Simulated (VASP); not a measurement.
# Si2N (P4_2nm) in VASP: single point with PBE

Aim: the single point of Si2N with PBE.

Program: VASP 6.6.1. These are calculated values, not measurements. Logs are shortened: lines on timing, memory, paths and dates and some standing lists are left out, and cuts for length are marked.

## Step 1: The cell of the first run

The typed cell holds 6 atoms: a = 4.085 Å, b = 4.085 Å, c = 4.441 Å, α = 90.00°, β = 90.00°, γ = 90.00°.

The cell was generated, and may not be a known phase.

## Step 2: Single point, PBE

The input, INCAR:

```
SYSTEM = Si2N
ALGO = Normal ; EDIFF = 1E-6
ENCUT = 600 ; GGA = PE
GGA_COMPAT = .FALSE. ; ISIF = 2
ISMEAR = 0 ; LASPH = .TRUE.
LCHARG = .FALSE. ; LREAL = .FALSE.
LWAVE = .FALSE. ; NBANDS = 22
NELM = 120 ; PREC = Accurate
SIGMA = 0.2
```

The input, KPOINTS:

```
k-points
0
G
  4 4 4
  0 0 0
```

The input, POSCAR:

```
Si2N
1.0
    4.0846727503      0.0000000000      0.0000000000
    0.0000000000      4.0846727503      0.0000000000
    0.0000000000      0.0000000000      4.4413978317
Si N
4 2
Direct
    0.2500703192      0.2500703192      0.3032899139
    0.7499296808      0.7499296808      0.3032899139
    0.2499296808      0.7500703192      0.8032899139
    0.7500703192      0.2499296808      0.8032899139
    0.0000000000      0.0000000000      0.0534211722
    0.5000000000      0.5000000000      0.5534211722
```

Potentials or basis: VASP PAW PBE potentials, release 64 (Si, N).

Launch:

```console
cat potpaw_PBE.64/Si/POTCAR potpaw_PBE.64/N/POTCAR > POTCAR
mpirun -np 1 vasp_std > vasp.out
```

OUTCAR:

```text
SYSTEM = Si2N
   EDIFF = 1E-6
   ENCUT = 600
   GGA = PE
   ISIF = 2
   ISMEAR = 0
   LASPH = .TRUE.
   LREAL = .FALSE.
   NELM = 120
   PREC = Accurate

 ion  position               nearest neighbor table
   1  0.250  0.250  0.303-   5 1.82   6 1.82   2 2.89   2 2.89   2 2.89   2 2.89   4 3.02   3 3.02
                             3 3.02   3 3.02   4 3.02   4 3.02   4 3.02   3 3.02
   2  0.750  0.750  0.303-   5 1.82   6 1.82   1 2.89   1 2.89   1 2.89   1 2.89   3 3.02   4 3.02
                             3 3.02   4 3.02   4 3.02   4 3.02   3 3.02   3 3.02
   3  0.250  0.750  0.803-   6 1.82   5 1.82   4 2.89   4 2.89   4 2.89   4 2.89   1 3.02   1 3.02
                             2 3.02   1 3.02   2 3.02   1 3.02   2 3.02   2 3.02
   4  0.750  0.250  0.803-   6 1.82   5 1.82   3 2.89   3 2.89   3 2.89   3 2.89   1 3.02   2 3.02
                             2 3.02   2 3.02   2 3.02   1 3.02   1 3.02   1 3.02
   5  0.000  0.000  0.053-   1 1.82   2 1.82   3 1.82   4 1.82
   6  0.500  0.500  0.553-   3 1.82   4 1.82   1 1.82   2 1.82

  LATTYP: Found a simple tetragonal cell.
 ALAT       =     4.0846727503
 C/A-ratio  =     1.0873325975

  Lattice vectors:

 A1 = (   4.0846727503,   0.0000000000,   0.0000000000)
 A2 = (   0.0000000000,   4.0846727503,   0.0000000000)
 A3 = (   0.0000000000,   0.0000000000,   4.4413978317)

Analysis of symmetry for initial positions (statically):
=====================================================================
 Subroutine PRICEL returns:
 Original cell was already a primitive cell.

 Routine SETGRP: Setting up the symmetry group for a
 simple tetragonal supercell.

 Subroutine GETGRP returns: Found  8 space group operations
 (whereof  4 operations were pure point group operations)
 out of a pool of 16 trial point group operations.

The static configuration has the point symmetry C_2v.
 The point group associated with its full space group is C_4v.

Analysis of symmetry for dynamics (positions and initial velocities):
=====================================================================
 Subroutine PRICEL returns:
 Original cell was already a primitive cell.

 Routine SETGRP: Setting up the symmetry group for a
 simple tetragonal supercell.

 Subroutine GETGRP returns: Found  8 space group operations
 (whereof  4 operations were pure point group operations)
 out of a pool of 16 trial point group operations.

The dynamic configuration has the point symmetry C_2v.
 The point group associated with its full space group is C_4v.

 Subroutine INISYM returns: Found  8 space group operations
 (whereof  4 operations are pure point group operations),
 and found     1 'primitive' translations

----------------------------------------------------------------------------------------

                                     Primitive cell

  volume of cell :      74.1027

  direct lattice vectors                    reciprocal lattice vectors
     4.084672750  0.000000000  0.000000000     0.244817654  0.000000000  0.000000000
     0.000000000  4.084672750  0.000000000     0.000000000  0.244817654  0.000000000
     0.000000000  0.000000000  4.441397832     0.000000000  0.000000000  0.225154341

  length of vectors
     4.084672750  4.084672750  4.441397832     0.244817654  0.244817654  0.225154341

  position of ions in fractional coordinates (direct lattice)
     0.250070319  0.250070319  0.303289914
     0.749929681  0.749929681  0.303289914
     0.249929681  0.750070319  0.803289914
     0.750070319  0.249929681  0.803289914
     0.000000000  0.000000000  0.053421172
     0.500000000  0.500000000  0.553421172

  ion indices of the primitive-cell ions
   primitive index   ion index
                 1           1
                 2           2
                 3           3
                 4           4
                 5           5
                 6           6

----------------------------------------------------------------------------------------

 KPOINTS: k-points

Automatic generation of k-mesh.
 Grid dimensions read from file:
 generate k-points for:    4    4    4

 Generating k-lattice:

  Cartesian coordinates                     Fractional coordinates (reciprocal lattice)
     0.061204413  0.000000000  0.000000000     0.250000000  0.000000000  0.000000000
     0.000000000  0.061204413  0.000000000     0.000000000  0.250000000  0.000000000
     0.000000000  0.000000000  0.056288585     0.000000000  0.000000000  0.250000000

  Length of vectors
     0.061204413  0.061204413  0.056288585

  Shift w.r.t. Gamma in fractional coordinates (k-lattice)
     0.000000000  0.000000000  0.000000000

 Subroutine IBZKPT returns following result:
 ===========================================

 Found     18 irreducible k-points:

 Following reciprocal coordinates:
            Coordinates               Weight
  0.000000  0.000000  0.000000      1.000000
  0.250000  0.000000  0.000000      4.000000
  0.500000  0.000000  0.000000      2.000000
  0.250000  0.250000  0.000000      4.000000
  0.500000  0.250000  0.000000      4.000000
  0.500000  0.500000  0.000000      1.000000
[... 10 lines left out ...]
  0.500000  0.250000  0.500000      4.000000
  0.500000  0.500000  0.500000      1.000000
   k-points           NKPTS =     18   k-points in BZ     NKDIM =     18   number of bands    NBANDS=     22
   number of dos      NEDOS =    301   number of ions     NIONS =      6
   total plane-waves  NPLWV =  46656
   dimension x,y,z NGX =    36 NGY =   36 NGZ =   36
   dimension x,y,z NGXF=    72 NGYF=   72 NGZF=   72
   ions per type =               4   2
   NGX,Y,Z   is equivalent  to a cutoff of  14.65, 14.65, 13.48 a.u.
   NGXF,Y,Z  is equivalent  to a cutoff of  29.30, 29.30, 26.95 a.u.
 SYSTEM =  Si2N
   PREC   = accura    normal or accurate (medium, high low for compatibility)
   ISTART =      0    job   : 0-new  1-cont  2-samecut
   ICHARG =      2    charge: 1-file 2-atom 10-const
   ISPIN  =      1    spin polarized calculation?
   LNONCOLLINEAR =      F non collinear calculations
   LSORBIT =      F    spin-orbit coupling
   LASPH  =      T    aspherical Exc in radial PAW
   ENCUT  =  600.0 eV  44.10 Ry    6.64 a.u.   8.16  8.16  8.87*2*pi/ulx,y,z
   NELM   =    120;   NELMIN=  2; NELMDL= -5     # of ELM steps
   EDIFF  = 0.1E-05   stopping-criterion for ELM
   LREAL  =      F    real-space projection
   EDIFFG = 0.1E-04   stopping-criterion for IOM
   NSW    =      0    number of steps for IOM
   IBRION =     -1    ionic relax: 0-MD 1-quasi-New 2-CG
   NFREE  =      0    steps in history (QN), initial steepest desc. (CG)
   ISIF   =      2    stress and relaxation
   ISYM   =      2    0-nonsym 1-usesym 2-fastsym
   POTIM  = 0.5000    time-step for ionic-motion
   TEBEG  =    0.0;   TEEND  =   0.0 temperature during run
   PSTRESS=    0.0 pullay stress
   NELECT =      26.0000    total number of electrons
   NUPDOWN=      -1.0000    fix difference up-down
   EMIN   =  10.00;   EMAX   =-10.00  energy-range for DOS
   EFERMI =   0.00;   METHOD = LEGACY
   ISMEAR =     0;   SIGMA  =   0.20  broadening in eV -4-tet -1-fermi 0-gaus
   EFERMI_NEDOS =   21; number of points for ismear=-14 and -15
   IALGO  =     38    algorithm
   IMIX   =      4    mixing-type and parameters
     AMIX     =   0.40;   BMIX     =  1.00
     AMIX_MAG =   1.60;   BMIX_MAG =  1.00
  volume/ion in A,a.u.               =      12.35        83.34
  Fermi-wavevector in a.u.,A,eV,Ry     =   1.154661  2.181993 18.139863  1.333242
  Thomas-Fermi vector in A             =   2.291296
   LORBIT       =      0    0 simple, 1 ext, 2 COOP (PROOUT), +10 PAW based schemes
   GGA     = PE    functional components
   LHFCALC =     F    Hartree Fock is set to
   AEXX    =    0.0000 exact exchange contribution
   IVDW    =     0    specifies the selected vdW correction
   LEPSILON=     F    determine dielectric tensor
   LRPA    =     F    only Hartree local field effects (RPA)
 non-spin polarized calculation
 Gauss-broadening in eV      SIGMA  =   0.20
  energy-cutoff  :      600.00
  volume of cell :       74.10
 maximum number of plane-waves:      2501
 NGX is ok and might be reduce to    36
   NGX = 17   NGY = 17   NGZ = 17

 number of electron      26.0000000 magnetization

 Free energy of the ion-electron system (eV)
  ---------------------------------------------------
  ext. energy  EPLUGINS =         0.00000000
  ---------------------------------------------------
  free energy    TOTEN  =       -35.24324642 eV

  energy without entropy =      -35.18759411  energy(sigma->0) =      -35.21542027

 E-fermi :   8.8568     XC(G=0): -11.1251

 val. band max:        8.8344967473   @ k =   0.5000   0.2500   0.5000
 cond. band min:       8.9448190879   @ k =   0.5000   0.0000   0.5000
 fundamental gap:      0.1103223406
 Fermi energy:         8.8568073165

 k-point     1 :       0.0000    0.0000    0.0000
  band No.  band energies     occupation
      1      -9.7032      2.00000
      2      -8.1302      2.00000
      3      -0.5360      2.00000
      4       0.5122      2.00000
      5       0.5122      2.00000
      6       2.1991      2.00000
[... 14 lines left out ...]
     21      13.7137      0.00000
     22      14.7081      0.00000

 k-point     2 :       0.2500    0.0000    0.0000
  band No.  band energies     occupation
      1      -9.4429      2.00000
      2      -8.2993      2.00000
      3      -0.3193      2.00000
      4      -0.2109      2.00000
      5       0.5268      2.00000
      6       0.7111      2.00000
[... 14 lines left out ...]
     21      15.1831      0.00000
     22      16.3295      0.00000

 k-point     3 :       0.5000    0.0000    0.0000
  band No.  band energies     occupation
      1      -8.8290      2.00000
      2      -8.8290      2.00000
      3      -0.5659      2.00000
      4      -0.5659      2.00000
      5       0.5421      2.00000
      6       0.5421      2.00000
[... 14 lines left out ...]
     21      16.7155      0.00000
     22      16.7155      0.00000
[... 326 lines left out ...]
 k-point    17 :       0.5000    0.2500    0.5000
  band No.  band energies     occupation
      1      -8.7176      2.00000
      2      -8.4965      2.00000
      3      -1.5545      2.00000
      4      -1.5108      2.00000
      5       0.1088      2.00000
      6       1.1662      2.00000
[... 14 lines left out ...]
     21      16.4007      0.00000
     22      17.8417      0.00000

 k-point    18 :       0.5000    0.5000    0.5000
  band No.  band energies     occupation
      1      -8.6819      2.00000
      2      -8.3538      2.00000
      3      -0.8539      2.00000
      4      -0.7061      2.00000
      5      -0.7061      2.00000
      6       0.3551      2.00000
[... 14 lines left out ...]
     21      16.0521      0.00000
     22      17.2080      0.00000

------------------------ aborting loop because EDIFF is reached ----------------------------------------

  FORCE on cell =-STRESS in cart. coord.  units (eV):
  Direction    XX          YY          ZZ          XY          YZ          ZX
  --------------------------------------------------------------------------------------
  -------------------------------------------------------------------------------------
  Total       -0.0216196     -0.0216196      0.0223762     -0.0000000      0.0000000      0.0000000
  in kB       -0.4674380     -0.4674380      0.4837966     -0.0000000      0.0000000      0.0000000
  external PRESSURE =      -0.1503598 kB  Pullay stress =       0.0000000 kB

 VOLUME and BASIS-vectors are now :
 -----------------------------------------------------------------------------
  energy-cutoff  :      600.00
  volume of cell :       74.10
      direct lattice vectors                 reciprocal lattice vectors
     4.084672750  0.000000000  0.000000000     0.244817654  0.000000000  0.000000000
     0.000000000  4.084672750  0.000000000     0.000000000  0.244817654  0.000000000
     0.000000000  0.000000000  4.441397832     0.000000000  0.000000000  0.225154341

 POSITION                                       TOTAL-FORCE (eV/Angst)
 -----------------------------------------------------------------------------------
      1.02146      1.02146      1.34703        -0.001056     -0.001056      0.000082
      3.06322      3.06322      1.34703         0.001056      0.001056      0.000082
      1.02088      3.06379      3.56773         0.001056     -0.001056      0.000082
      3.06379      1.02088      3.56773        -0.001056      0.001056      0.000082
      0.00000      0.00000      0.23726         0.000000      0.000000     -0.000165
      2.04234      2.04234      2.45796         0.000000      0.000000     -0.000165
 -----------------------------------------------------------------------------------
    total drift:                                0.000000      0.000000      0.000091

  FREE ENERGIE OF THE ION-ELECTRON SYSTEM (eV)
  ---------------------------------------------------
  free  energy   TOTEN  =       -35.2432464196 eV

  energy  without entropy=      -35.1875941137  energy(sigma->0) =      -35.21542027
```

Run time: 17 s. Hardware: 1 thread of Intel Xeon 8481C, shared host; peak memory 0.2 GiB.

Results:

| Item | Value |
| --- | --- |
| Free energy | -35.2432 eV |
| Pressure | 0.0 GPa |
| Band gap on the k mesh | zero (bands 13 and 14 overlap by 2.80 eV) |

Caveat: the k points lie up to 0.38 Å⁻¹ apart, too coarse for converged energies and pressures of a metal.

The gap in the log of VASP goes by the Fermi energy; the results here count the filled bands.